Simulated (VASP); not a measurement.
The system is SnTe.

```
CELL_PARAMETERS angstrom
0.00000 3.58398 3.58398
3.58398 0.00000 3.58398
3.58398 3.58398 0.00000
ATOMIC_POSITIONS crystal
Sn 0.00000 0.00000 0.00000
Te 0.25000 0.25000 0.25000
```

Base run:

| Quantity | Value |
| --- | --- |
| Program | VASP 6.6.1 |
| Functional | PBE-based screened hybrid with 50 % exact exchange |
| Potentials or basis | VASP PAW PBE potentials, release 64 (Sn_d, Te) |
| Cutoff | 400 eV |
| k mesh | 4 × 4 × 4 |
| Occupations | fermi-dirac, width 0.02 eV |
| Spin | no spin polarisation |

Its results: band gap on the k mesh 1.15 eV (least direct gap 2.08 eV); pressure -0.8 GPa.

Question: After a change of settings the same cell gave: band gap on the k mesh 0.09 eV (least direct gap 0.87 eV); pressure -0.5 GPa. Which change was it?
A. functional from PBE-based screened hybrid with 50 % exact exchange to r2SCAN; cutoff from 400 eV to 550 eV; dispersion from none to D4
B. functional from PBE-based screened hybrid with 50 % exact exchange to r2SCAN; cutoff from 400 eV to 550 eV; k mesh from 4 × 4 × 4 to 3 × 3 × 3
C. functional from PBE-based screened hybrid with 50 % exact exchange to r2SCAN; cutoff from 400 eV to 550 eV; k mesh from 4 × 4 × 4 to 2 × 2 × 2

Answer: A.

Caveats: the structure was generated, so it needn't be the stable form of SnTe; the PAW data sets were made with another functional, which shifts forces and pressure a little; spin-orbit coupling is left out, which moves the levels of the heavy elements; semilocal functionals underestimate gaps, and a narrow one can read as zero (at least some runs).

Timing: 7 timed runs behind this (inputs of 2 atoms) took 32 s to 16 min of wall time each (median 54 s), on one MPI rank of AMD EPYC 7R13 (Zen 3). Of these: r2SCAN single point (5 runs), 32 to 61 s each; r2SCAN+D4 single point, 54 s. Launch command: `mpirun -np 1 vasp_std > vasp.out`. Each time covers all that its run computed. The hosts were shared with other jobs, which can slow a run.
